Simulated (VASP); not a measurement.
The system is PaGe.

```
CELL_PARAMETERS angstrom
0.00000 3.02928 3.02928
3.02928 0.00000 3.02928
3.02928 3.02928 0.00000
ATOMIC_POSITIONS crystal
Pa 0.50000 0.50000 0.50000
Ge 0.00000 0.00000 0.00000
```

Base run:

- Program: VASP 6.6.1
- Functional: PBE
- Potentials or basis: VASP PAW PBE potentials, release 64 (Pa, Ge_d)
- Cutoff: 520 eV
- k mesh: 8 × 8 × 8
- Occupations: gaussian, width 0.05 eV
- Spin: collinear spin
- Starting moments: [2.0, 0.0] μB
- Hubbard terms: Pa f U = 3.0 eV

Its results: pressure -9.9 GPa; net moment 0.25 μB per cell.

Task: The run is repeated on the same cell with these changes: k mesh from 8 × 8 × 8 to 4 × 4 × 4. What comes out?

Result: Pressure -10.2 GPa; net moment 0.00 μB per cell.

Caveats: some runs use coarse meshes; the U is typed as a test and isn't derived for this compound; the cell stands under tension (at least some runs); a moment this small can come from the mesh or the smearing (at least some runs).

Of two timed runs behind this (PBE+U single point; inputs of 2 atoms), the shorter took 32 s of wall time and the longer 72 s, on one MPI rank of Intel Xeon Platinum 8488C (Sapphire Rapids). Launch command: `mpirun -np 1 vasp_std > vasp.out`. The hosts were shared with other jobs.
